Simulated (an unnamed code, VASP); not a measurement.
**BiIr in VASP and in the unnamed code**

```
Ir Bi
1.0
     0.02049    3.07755    3.11344
     3.08500    0.01629    3.11764
     3.12643    3.12317   -0.02514
Ir Bi
1 1
Direct
  0.03718 0.95969 0.00242
  0.21282 0.29031 0.24758
```

Change from the starting cell: all atoms moved at random (sigma 0.1 Å), cell strained at random (1 %).

Alike in both runs: task single point; functional PBE; k mesh 10 × 10 × 10; occupations gaussian, width 0.05 eV; no spin polarisation.

|  | VASP | unnamed code |
| --- | --- | --- |
| version | VASP 6.6.1 | unnamed code |
| potentials or method | VASP PAW PBE potentials, release 64 (Ir, Bi_d), cutoff 500 eV | scalar-relativistic, plane waves, PAW |
| valence electrons in the cell | 24 | 32 |

|  | VASP | unnamed code | unnamed code less VASP |
| --- | --- | --- | --- |
| gap on the k mesh at the Fermi level (eV) | none | none | - |
| pressure (GPa) | 1.9 | 1.8 | -0.08 |
| traceless stress, the component that is largest in VASP (GPa) | 9.69 | 9.56 | -0.136 |
| rms of the force components (eV/Å) | 2.521 | 2.489 | -0.0316 |

Atom by atom the forces differ by 0.032 eV/Å (rms over components). A gap of «none» marks a metal or a gap that the smearing closes. With one functional, cell and mesh, what is left measures potentials, basis and numerics. VASP's potentials hold 24 valence electrons a cell and the unnamed code's 32, so a difference there can come from the potentials and not from the codes.

Neither program's run includes spin-orbit coupling.

Run times:

- unnamed code: 22 s of wall time on 2 threads of an Arm Neoverse V2, started by `dft run input.yaml --threads 2 --pin off --max-ram 2662MiB --backend cpu --events-out ev --progress --plain --runs-dir out`.

Each run was timed once on a host shared with other jobs, which can slow it. A time includes anything else that the run computed. The unnamed code was a development build.
